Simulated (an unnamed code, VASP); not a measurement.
## Two plane-wave programs on ZnCu2SnS4

INCAR

```
ALGO     = Normal         # electronic algorithm
EDIFF    = 1E-6           # SCF threshold, eV
ENCUT    = 520            # plane-wave cutoff, eV
GGA      = PE             # functional
ISIF     = 2              # what is computed and relaxed
ISMEAR   = 0              # smearing method
LASPH    = True           # aspherical terms in the spheres
LCHARG   = False          # write CHGCAR
LREAL    = False          # projectors in reciprocal space
LWAVE    = False          # write WAVECAR
NBANDS   = 46             # bands
NELM     = 80             # most SCF steps
PREC     = Accurate       # precision mode
SIGMA    = 0.01           # smearing width, eV
```

The input KPOINTS:

```
k-points
0
Gamma
  6 6 6
```

File POSCAR:

```
ZnCu2SnS4
1.0
   -2.7342380808      2.7342380808      5.4676678286
    2.7342380808     -2.7342380808      5.4676678286
    2.7342380808      2.7342380808     -5.4676678286
Cu Zn Sn S
2 1 1 4
Direct
    0.0000000000      0.0000000000      0.0000000000
    0.7500000000      0.2500000000      0.5000000000
    0.2500000000      0.7500000000      0.5000000000
    0.5000000000      0.5000000000      0.0000000000
    0.1042747315      0.6288744171      0.9919145733
    0.3711255829      0.3630401563      0.4754003144
    0.6369598437      0.1123601582      0.0080854267
    0.8876398418      0.8957252685      0.5245996856
```

Input for the unnamed code:

```yaml
crystal:
  lattice:
    - [-2.7342380808, 2.7342380808, 5.4676678286]
    - [2.7342380808, -2.7342380808, 5.4676678286]
    - [2.7342380808, 2.7342380808, -5.4676678286]
  atoms:
    - { symbol: Cu, position: [0.0, 0.0, 0.0] }
    - { symbol: Cu, position: [0.75, 0.25, 0.5] }
    - { symbol: Zn, position: [0.25, 0.75, 0.5] }
    - { symbol: Sn, position: [0.5, 0.5, 0.0] }
    - { symbol: S, position: [0.1042747315, 0.6288744171, 0.9919145733] }
    - { symbol: S, position: [0.3711255829, 0.3630401563, 0.4754003144] }
    - { symbol: S, position: [0.6369598437, 0.1123601582, 0.0080854267] }
    - { symbol: S, position: [0.8876398418, 0.8957252685, 0.5245996856] }
kpoints:
  mp_grid: { grid: [6, 6, 6] }
hamiltonian:
  xc: pbe
scf:
  occupations: { method: fixed }
  n_extra_bands: 6
output:
  forces: true
  stress: true
  eigenvalues: true
```

Alike in both runs: task single point; functional PBE; k mesh 6 × 6 × 6; no spin polarisation.

|  | VASP | unnamed code |
| --- | --- | --- |
| version | VASP 6.6.1 | unnamed code |
| potentials or method | VASP PAW PBE potentials, release 64 (Cu, Zn, Sn_d, S) | plane waves, PAW |
| plane-wave cutoff (eV) | 520 | 420 |
| occupations | gaussian, width 0.01 eV | fixed |
| valence electrons in the cell | 72 | 88 |

The unnamed code gave:

| Item | Value |
| --- | --- |
| gap on the k mesh at the Fermi level (eV) | 0.04 |
| pressure (GPa) | 0.0 |
| rms of the force components (eV/Å) | 0.003 |

**Question.** Which values does VASP return?

**Answer.** gap on the k mesh at the Fermi level (eV): 0.07; pressure (GPa): 0.1; rms of the force components (eV/Å): 0.016.

Atom by atom the forces differ by 0.015 eV/Å (rms over components). VASP's potentials hold 72 valence electrons a cell and the unnamed code's 88, so a difference there can come from the potentials and not from the codes.

Cost of the runs:

- unnamed code: 14 s of wall time on 2 threads of an Arm Neoverse V2, started by `dft run input.yaml --threads 2 --pin off --max-ram 3686MiB --backend cpu --events-out ev --progress --plain --runs-dir out`.

Each time is that of a single run on a shared host, so it is rough. A time includes anything else that the run computed. The unnamed code was a development build.
